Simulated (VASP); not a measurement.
# TiAl: single point with PBE

The system is TiAl.

```
Ti Al
1.0
     2.92923    0.00000    0.00000
    -1.46461    2.53678    0.00000
     0.00000    0.00000    4.72621
Ti Al
1 1
Direct
  0.00000 0.00000 0.02255
  0.33333 0.66667 0.45999
```

This cell differs from its parent crystal: atoms displaced along a vibrational mode, the cell strained.

| Item | Value |
| --- | --- |
| Program | VASP 6.6.1 |
| Task | single point |
| Functional | PBE |
| Potentials or basis | VASP PAW PBE potentials, release 64 (Ti_sv, Al) |
| Cutoff | 520 eV |
| k mesh | 18 × 18 × 10 |
| Occupations | gaussian, width 0.15 eV |
| Spin | no spin polarisation |
| Dipole correction | no |
| Further INCAR settings | ALGO = Fast; EDIFF = 1e-06; NBANDS = 14 |

- Pressure: -1.2 GPa
- Largest force: 1.898 eV/Å
- Band gap on the k mesh: zero (an odd number of electrons rules out a gap without spin polarisation)

Forces in eV/Å, atoms in the order of the input:
```
Ti   0.000  0.000 -1.898
Al   0.000  0.000  1.898
```

Stress tensor (GPa, compression positive):
```
-2.16  0.00  0.00
 0.00 -2.16  0.00
 0.00  0.00  0.74
```

Levels at points of the mesh, in eV from the Fermi level:
```
           k point  band 4  band 5  band 6  band 7  band 8  band 9  band 10  band 11  band 12  band 13
(0.00, 0.00, 0.00)  -32.58   -8.64   -2.35   -1.46    1.15    1.15     2.51     2.51     3.74    12.39
(0.50, 0.00, 0.00)  -32.69   -3.61   -3.03   -1.16   -0.92    1.86     3.64     3.85     4.17     4.99
(0.00, 0.00, 0.50)  -32.58   -7.81   -5.04   -0.30    1.17    1.17     2.44     2.44     6.66    10.60
(0.50, 0.00, 0.50)  -32.69   -3.61   -2.55   -1.56    0.51    1.04     1.68     2.81     3.64     6.15
```

It took 3 min on 1 thread of Intel(R) Xeon(R) Platinum 8488C (Sapphire Rapids), on a shared host, peak memory 0.28 GiB.

Caveat: the cell differs from its parent crystal (atoms displaced along a vibrational mode, the cell strained); forces of over 1 eV/Å act on the atoms, so gaps and moduli don't describe the material at rest.
